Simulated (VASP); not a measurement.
Input of a VASP 6.6.1 run:

The input INCAR:

```
PREC     = Accurate       # precision mode
ENCUT    = 520            # plane-wave cutoff, eV
EDIFF    = 1E-7           # SCF threshold, eV
ISMEAR   = 0              # smearing method
SIGMA    = 0.05           # smearing width, eV
LREAL    = False          # projectors in reciprocal space
LASPH    = True           # aspherical terms in the spheres
NELM     = 100            # most SCF steps
ALGO     = Normal         # electronic algorithm
ISIF     = 2              # what is computed and relaxed
LWAVE    = False          # write WAVECAR
LCHARG   = False          # write CHGCAR
GGA      = PE             # functional
NBANDS   = 45             # bands
```

Contents of KPOINTS:

```
regular mesh
0
Gamma
  6 6 6
```

File POSCAR:

```
LiNbO3
1.0
    2.6115578418      1.5077836230      4.5982666595
   -2.6115578418      1.5077836230      4.5982666595
    0.0000000000     -3.0155672459      4.5982666595
Li Nb O
2 2 6
Direct
    0.2497698959      0.2501150520      0.2501150520
    0.7497698959      0.7501150520      0.7501150520
   -0.0008383045      0.0018860265     -0.0010477219
    0.4991616955      0.4989522781      0.5018860265
    0.1355508954      0.3551702394      0.7526913485
    0.7446173030      0.1396544834      0.3789032470
    0.3747996590      0.7526913485      0.1159214758
    0.8747996590      0.6159214758      0.2526913485
    0.2446173030      0.8789032470      0.6396544834
    0.6355508954      0.2526913485      0.8551702394
```

Potentials or basis: VASP PAW PBE potentials, release 64 (Li_sv, Nb_sv, O).

Run with:

```bash
$ cat potpaw_PBE.64/Li_sv/POTCAR potpaw_PBE.64/Nb_sv/POTCAR potpaw_PBE.64/O/POTCAR > POTCAR
$ mpirun -np 1 vasp_std > vasp.out
```

**Question.** Estimate the largest force.

**Answer.** 1.115 eV/Å.

**Question.** Estimate the band gap on the k mesh.

**Answer.** 2.51 eV, indirect (least direct gap 2.65 eV).

Forces in eV/Å, atoms in the order of the input:
```
Li   0.016  0.006  0.001
Li   0.013  0.011  0.001
Nb   0.560 -0.432  0.006
Nb  -0.095  0.701  0.006
O   -0.752  0.351  0.488
O    0.605  0.276 -0.895
O   -0.096 -0.779  0.399
O   -0.723  0.307  0.399
O    0.542  0.386 -0.895
O   -0.071 -0.827  0.488
```

Caveat: the cell differs from its parent crystal (mode 26 (493.0 1/cm) frozen in, largest displacement +0.075 Å); forces of over 1 eV/Å act on the atoms, so gaps and moduli don't describe the material at rest. A k mesh can miss the band edges.

The PBE single point behind this (10 atoms in its input) took 9.1 min (wall time) on one MPI rank of Intel Xeon Platinum 8488C (Sapphire Rapids). The host was shared with other jobs, which can slow a run.
